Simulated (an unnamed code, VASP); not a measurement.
# One calculation of MgSe, two programs

```
CELL_PARAMETERS angstrom
4.20735 0.00000 0.00000
-2.10367 3.64367 0.00000
0.00000 0.00000 6.79392
ATOMIC_POSITIONS crystal
Mg 0.66667 0.33333 0.49831
Mg 0.33333 0.66667 0.99831
Se 0.66667 0.33333 0.87669
Se 0.33333 0.66667 0.37669
```

Change from the starting cell: volume scaled by 0.99.

Alike in both runs: task single point; functional PBE; k mesh 7 × 7 × 4; occupations fermi-dirac, width 0.01 eV; no spin polarisation.

|  | VASP | unnamed code |
| --- | --- | --- |
| version | VASP 6.6.1 | unnamed code |
| potentials or method | VASP PAW PBE potentials, release 64 (Mg, Se), cutoff 600 eV | all-electron LAPW, scalar-relativistic |

```tsv
	VASP	unnamed code	unnamed code less VASP
gap on the k mesh at the Fermi level (eV)	2.70	2.71	+0.002
pressure (GPa)	1.6	1.6	+0.04
rms of the force components (eV/Å)	0.007	0.007	+0.0003
```

Atom by atom the forces differ by 0.000 eV/Å (rms over components). The unnamed code ran all-electron here, and VASP with PAW potentials.

Time and hardware:

|  | VASP | unnamed code |
| --- | --- | --- |
| wall time | not given | 37 s |
| run on | 1 core | 1 thread |
| processor | AMD EPYC 7R43 (Zen 3) | Intel Xeon Platinum 8488C (Sapphire Rapids) |
| launch command | `mpirun -np 1 vasp_std > vasp.out` | `dft run input.yaml --threads 1 --pin off --max-ram 6144MiB --backend cpu --events-out ev --progress --plain --runs-dir out` |

Each time is that of a single run on a shared host, so it is rough. A time includes anything else that the run computed. The unnamed code was a development build.
